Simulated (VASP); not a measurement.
# N (R-3m) in VASP: notebook

N is run at these levels: PBE; tasks: single point.

Program: VASP 6.6.1. These are calculated values, not measurements. Logs are shortened: lines on timing, memory, paths and dates and some standing lists are left out, and cuts for length are marked.

## Step 1: The cell of the first run

It takes space group R-3m (No. 166, trigonal). The conventional cell has a = 2.847 Å, b = 2.847 Å, c = 8.039 Å, α = 90.00°, β = 90.00°, γ = 120.00°. N (site symmetry 3m) has 12 N at 2.11 to 2.85 Å within 2.9 Å.

## Step 2: Single point, PBE (As replaced by N, lengths x 0.758, strained)

The input, INCAR:

```
SYSTEM = N
PREC = Accurate
ENCUT = 600
EDIFF = 1E-6
ISMEAR = 0
SIGMA = 0.1
LREAL = .FALSE.
LASPH = .TRUE.
NELM = 120
ALGO = Normal
ISIF = 2
LWAVE = .FALSE.
LCHARG = .FALSE.
GGA = PE
NBANDS = 12
GGA_COMPAT = .FALSE.
```

The input, KPOINTS:

```
regular mesh
0
G
  9 9 9
  0 0 0
```

The input, POSCAR:

```
N
1.0
    1.4236501452      0.8219447946      2.6796208346
   -1.4236501452      0.8219447946      2.6796208346
    0.0000000000     -1.6438895891      2.6796208346
N
2
Direct
    0.2514467217      0.2514467217      0.2514467217
    0.7485532783      0.7485532783      0.7485532783
```

Potentials or basis: VASP PAW PBE potentials, release 64 (N).

Launch:

```
$ cat potpaw_PBE.64/N/POTCAR > POTCAR
$ mpirun -np 1 vasp_std > vasp.out
```

OUTCAR:

```text
SYSTEM = N
   PREC = Accurate
   ENCUT = 600
   EDIFF = 1E-6
   ISMEAR = 0
   LREAL = .FALSE.
   LASPH = .TRUE.
   NELM = 120
   ISIF = 2
   GGA = PE

 ion  position               nearest neighbor table
   1  0.251  0.251  0.251-
   2  0.749  0.749  0.749-

  LATTYP: Found a trigonal (rhomboedric) cell.
 ALAT       =     3.1436826810
 COS(alpha) =     0.5898344847

  Lattice vectors:

 A1 = (   1.4236501452,   0.8219447946,   2.6796208346)
 A2 = (  -1.4236501452,   0.8219447946,   2.6796208346)
 A3 = (   0.0000000000,  -1.6438895891,   2.6796208346)

Analysis of symmetry for initial positions (statically):
=====================================================================
 Subroutine PRICEL returns:
 Original cell was already a primitive cell.

 Routine SETGRP: Setting up the symmetry group for a
 trigonal (rhombohedral) supercell.

 Subroutine GETGRP returns: Found 12 space group operations
 (whereof 12 operations were pure point group operations)
 out of a pool of 12 trial point group operations.

The static configuration has the point symmetry D_3d.

Analysis of symmetry for dynamics (positions and initial velocities):
=====================================================================
 Subroutine PRICEL returns:
 Original cell was already a primitive cell.

 Routine SETGRP: Setting up the symmetry group for a
 trigonal (rhombohedral) supercell.

 Subroutine GETGRP returns: Found 12 space group operations
 (whereof 12 operations were pure point group operations)
 out of a pool of 12 trial point group operations.

The dynamic configuration has the point symmetry D_3d.

 Subroutine INISYM returns: Found 12 space group operations
 (whereof 12 operations are pure point group operations),
 and found     1 'primitive' translations

----------------------------------------------------------------------------------------

                                     Primitive cell

  volume of cell :      18.8135

  direct lattice vectors                    reciprocal lattice vectors
     1.423650145  0.821944795  2.679620835     0.351209882  0.202771120  0.124395709
    -1.423650145  0.821944795  2.679620835    -0.351209882  0.202771120  0.124395709
     0.000000000 -1.643889589  2.679620835     0.000000000 -0.405542240  0.124395709

  length of vectors
     3.143682681  3.143682681  3.143682681     0.424191939  0.424191939  0.424191939

  position of ions in fractional coordinates (direct lattice)
     0.251446722  0.251446722  0.251446722
     0.748553278  0.748553278  0.748553278

  ion indices of the primitive-cell ions
   primitive index   ion index
                 1           1
                 2           2

----------------------------------------------------------------------------------------

 KPOINTS: regular mesh

Automatic generation of k-mesh.
 Grid dimensions read from file:
 generate k-points for:    9    9    9

 Generating k-lattice:

  Cartesian coordinates                     Fractional coordinates (reciprocal lattice)
     0.039023320  0.022530124  0.013821745     0.111111111  0.000000000  0.000000000
    -0.039023320  0.022530124  0.013821745     0.000000000  0.111111111  0.000000000
     0.000000000 -0.045060249  0.013821745     0.000000000  0.000000000  0.111111111

  Length of vectors
     0.047132438  0.047132438  0.047132438

  Shift w.r.t. Gamma in fractional coordinates (k-lattice)
     0.000000000  0.000000000  0.000000000

 Subroutine IBZKPT returns following result:
 ===========================================

 Found     85 irreducible k-points:

 Following reciprocal coordinates:
            Coordinates               Weight
  0.000000  0.000000  0.000000      1.000000
  0.111111 -0.000000 -0.000000      6.000000
  0.222222 -0.000000 -0.000000      6.000000
  0.333333 -0.000000  0.000000      6.000000
  0.444444 -0.000000 -0.000000      6.000000
  0.111111  0.111111 -0.000000      6.000000
[... 16 lines left out ...]
 -0.333333  0.333333  0.000000      6.000000
  0.444444  0.444444 -0.000000      6.000000
 [... further k-points ...]
   k-points           NKPTS =     85   k-points in BZ     NKDIM =     85   number of bands    NBANDS=     12
   number of dos      NEDOS =    301   number of ions     NIONS =      2
   total plane-waves  NPLWV =  21952
   dimension x,y,z NGX =    28 NGY =   28 NGZ =   28
   dimension x,y,z NGXF=    56 NGYF=   56 NGZF=   56
   ions per type =               2
   NGX,Y,Z   is equivalent  to a cutoff of  14.81, 14.81, 14.81 a.u.
   NGXF,Y,Z  is equivalent  to a cutoff of  29.61, 29.61, 29.61 a.u.
 SYSTEM =  N
   PREC   = accura    normal or accurate (medium, high low for compatibility)
   ISTART =      0    job   : 0-new  1-cont  2-samecut
   ICHARG =      2    charge: 1-file 2-atom 10-const
   ISPIN  =      1    spin polarized calculation?
   LNONCOLLINEAR =      F non collinear calculations
   LSORBIT =      F    spin-orbit coupling
   LASPH  =      T    aspherical Exc in radial PAW
   ENCUT  =  600.0 eV  44.10 Ry    6.64 a.u.   6.28  6.28  6.28*2*pi/ulx,y,z
   NELM   =    120;   NELMIN=  2; NELMDL= -5     # of ELM steps
   EDIFF  = 0.1E-05   stopping-criterion for ELM
   LREAL  =      F    real-space projection
   EDIFFG = 0.1E-04   stopping-criterion for IOM
   NSW    =      0    number of steps for IOM
   IBRION =     -1    ionic relax: 0-MD 1-quasi-New 2-CG
   NFREE  =      0    steps in history (QN), initial steepest desc. (CG)
   ISIF   =      2    stress and relaxation
   ISYM   =      2    0-nonsym 1-usesym 2-fastsym
   POTIM  = 0.5000    time-step for ionic-motion
   TEBEG  =    0.0;   TEEND  =   0.0 temperature during run
   PSTRESS=    0.0 pullay stress
   NELECT =      10.0000    total number of electrons
   NUPDOWN=      -1.0000    fix difference up-down
   EMIN   =  10.00;   EMAX   =-10.00  energy-range for DOS
   EFERMI =   0.00;   METHOD = LEGACY
   ISMEAR =     0;   SIGMA  =   0.10  broadening in eV -4-tet -1-fermi 0-gaus
   EFERMI_NEDOS =   21; number of points for ismear=-14 and -15
   IALGO  =     38    algorithm
   IMIX   =      4    mixing-type and parameters
     AMIX     =   0.40;   BMIX     =  1.00
     AMIX_MAG =   1.60;   BMIX_MAG =  1.00
  volume/ion in A,a.u.               =       9.41        63.48
  Fermi-wavevector in a.u.,A,eV,Ry     =   1.326126  2.506014 23.927329  1.758609
  Thomas-Fermi vector in A             =   2.455536
   LORBIT       =      0    0 simple, 1 ext, 2 COOP (PROOUT), +10 PAW based schemes
   GGA     = PE    functional components
   LHFCALC =     F    Hartree Fock is set to
   AEXX    =    0.0000 exact exchange contribution
   IVDW    =     0    specifies the selected vdW correction
   LEPSILON=     F    determine dielectric tensor
   LRPA    =     F    only Hartree local field effects (RPA)
 non-spin polarized calculation
 Gauss-broadening in eV      SIGMA  =   0.10
  energy-cutoff  :      600.00
  volume of cell :       18.81
 maximum number of plane-waves:       641
 NGX is ok and might be reduce to    28

 number of electron      10.0000000 magnetization

 Free energy of the ion-electron system (eV)
  ---------------------------------------------------
  ext. energy  EPLUGINS =         0.00000000
  ---------------------------------------------------
  free energy    TOTEN  =        -9.09002657 eV

  energy without entropy =       -9.08584387  energy(sigma->0) =       -9.08793522

 E-fermi :   2.4795     XC(G=0): -11.2644

 val. band max:        2.4107747388   @ k =  -0.2222   0.3333   0.1111
 cond. band min:       2.4803664716   @ k =  -0.4444   0.4444   0.3333
 fundamental gap:      0.0695917328
 Fermi energy:         2.4795017731

 k-point     1 :       0.0000    0.0000    0.0000
  band No.  band energies     occupation
      1     -15.2354      2.00000
      2      -5.1189      2.00000
      3      -0.5403      2.00000
      4       1.2646      2.00000
      5       1.2646      2.00000
      6       5.2551      0.00000
      7       5.2551      0.00000
      8       5.9981      0.00000
      9      18.4482      0.00000
     10      19.2360      0.00000
     11      21.8510      0.00000
     12      21.8510      0.00000

 k-point     2 :       0.1111   -0.0000   -0.0000
  band No.  band energies     occupation
      1     -15.0010      2.00000
      2      -5.5352      2.00000
      3      -0.3651      2.00000
      4       1.2445      2.00000
      5       1.2818      2.00000
      6       4.9313      0.00000
      7       4.9853      0.00000
      8       5.6785      0.00000
      9      18.9189      0.00000
     10      19.5970      0.00000
     11      20.3876      0.00000
     12      22.3654      0.00000

 k-point     3 :       0.2222   -0.0000   -0.0000
  band No.  band energies     occupation
      1     -14.3081      2.00000
      2      -6.6586      2.00000
      3       0.0293      2.00000
      4       1.3030      2.00000
      5       1.3632      2.00000
      6       4.0991      0.00000
      7       4.2983      0.00000
      8       4.8791      0.00000
      9      18.9769      0.00000
     10      20.3718      0.00000
     11      20.5080      0.00000
     12      23.8448      0.00000
[... 286 lines left out ...]
 k-point    23 :      -0.3333    0.3333    0.0000
  band No.  band energies     occupation
      1     -10.3215      2.00000
      2     -10.1380      2.00000
      3      -2.9925      2.00000
      4      -0.5725      2.00000
      5      -0.0831      2.00000
      6       4.4858      0.00000
      7       4.5252      0.00000
      8       6.8562      0.00000
      9      18.6851      0.00000
     10      19.8597      0.00000
     11      26.4658      0.00000
     12      29.4469      0.00000

 k-point    24 :       0.4444    0.4444   -0.0000
  band No.  band energies     occupation
      1     -11.6077      2.00000
      2      -8.0007      2.00000
      3      -3.8399      2.00000
      4      -1.9716      2.00000
      5      -0.6917      2.00000
      6       6.2129      0.00000
      7       6.6413      0.00000
      8       7.0160      0.00000
      9      14.3008      0.00000
     10      22.7828      0.00000
     11      26.6090      0.00000
     12      29.5287      0.00000

 [... further k-points ...]

------------------------ aborting loop because EDIFF is reached ----------------------------------------

  FORCE on cell =-STRESS in cart. coord.  units (eV):
  Direction    XX          YY          ZZ          XY          YZ          ZX
  --------------------------------------------------------------------------------------
  -------------------------------------------------------------------------------------
  Total       -3.1079594     -3.1079594     -6.8141364     -0.0000000     -0.0000000      0.0000000
  in kB     -264.6765121   -264.6765121   -580.2977405     -0.0000000     -0.0000000      0.0000000
  external PRESSURE =    -369.8835882 kB  Pullay stress =       0.0000000 kB

 VOLUME and BASIS-vectors are now :
 -----------------------------------------------------------------------------
  energy-cutoff  :      600.00
  volume of cell :       18.81
      direct lattice vectors                 reciprocal lattice vectors
     1.423650145  0.821944795  2.679620835     0.351209882  0.202771120  0.124395709
    -1.423650145  0.821944795  2.679620835    -0.351209882  0.202771120  0.124395709
     0.000000000 -1.643889589  2.679620835     0.000000000 -0.405542240  0.124395709

 POSITION                                       TOTAL-FORCE (eV/Angst)
 -----------------------------------------------------------------------------------
      0.00000      0.00000      2.02135         0.000000      0.000000      0.989135
      0.00000      0.00000      6.01752         0.000000     -0.000000     -0.989135
 -----------------------------------------------------------------------------------
    total drift:                               -0.000000      0.000000     -0.000000

  FREE ENERGIE OF THE ION-ELECTRON SYSTEM (eV)
  ---------------------------------------------------
  free  energy   TOTEN  =        -9.0900265661 eV

  energy  without entropy=       -9.0858438701  energy(sigma->0) =       -9.08793522
```

Run time: 34 s. Hardware: 1 thread of Intel Xeon 8259CL, shared host; peak memory 0.16 GiB.

Results:

```
Free energy            : -9.0900 eV
Pressure               : -37.0 GPa
Largest force          : 0.989 eV/Å
Band gap on the k mesh : zero (bands 5 and 6 overlap by 0.79 eV)
```

Forces in eV/Å, atoms in the order of the input:
```
N    0.000  0.000  0.989
N    0.000  0.000 -0.989
```

Caveat: the cell differs from its parent crystal (As replaced by N, lengths x 0.758, strained); the stress differs along the axes, from -58 to -26 GPa.

## Step 3: Single point, PBE (As replaced by N, lengths x 0.758, strained)

The input, INCAR:

```
ALGO = Normal
EDIFF = 1E-6
ENCUT = 600
GGA = PE
GGA_COMPAT = False
ISIF = 2
ISMEAR = 0
LASPH = True
LCHARG = True
LELF = True
LREAL = False
LVHAR = True
LWAVE = False
NBANDS = 12
NELM = 120
PREC = Accurate
SIGMA = 0.1
```

The input, KPOINTS:

```
k-points
0
Gamma
  18 18 18
```

POSCAR is that of step 2.

Potentials or basis: VASP PAW PBE potentials, release 64 (N).

Launch:

```
$ cat potpaw_PBE.64/N/POTCAR > POTCAR
$ mpirun -np 1 vasp_std > vasp.out
```

Wall time 4.3 min (1 thread of Intel Xeon 8259CL, shared host); peak memory 0.25 GiB.

The run converged. Its results:

```
Free energy            : -9.0817 eV
Pressure               : -36.8 GPa
Largest force          : 1.018 eV/Å
Band gap on the k mesh : zero (bands 5 and 6 overlap by 1.16 eV)
```

Forces in eV/Å, atoms in the order of the input:
```
N    0.000  0.000  1.018
N    0.000  0.000 -1.018
```

Stress tensor (GPa, compression positive):
```
-26.37   0.00   0.00
  0.00 -26.37   0.00
  0.00   0.00 -57.70
```

Levels at points of the mesh, in eV from the Fermi level:
| k point | band 3 | band 4 | band 5 | band 6 | band 7 | band 8 |
| --- | --- | --- | --- | --- | --- | --- |
| (0.00, 0.00, 0.00) | -3.03 | -1.22 | -1.22 | 2.77 | 2.77 | 3.51 |
| (0.50, 0.00, 0.00) | -1.09 | -0.82 | -0.35 | -0.05 | 0.04 | 0.12 |
| (0.50, 0.50, 0.00) | -6.67 | -4.52 | -3.23 | 3.76 | 4.18 | 4.73 |
| (0.50, 0.50, 0.50) | 0.13 | 0.13 | 0.31 | 0.31 | 0.82 | 0.93 |

Caveat: the cell differs from its parent crystal (As replaced by N, lengths x 0.758, strained); the stress differs along the axes, from -58 to -26 GPa; forces of over 1 eV/Å act on the atoms, so gaps and moduli don't describe the material at rest.

The gap in the log of VASP goes by the Fermi energy; the results here count the filled bands.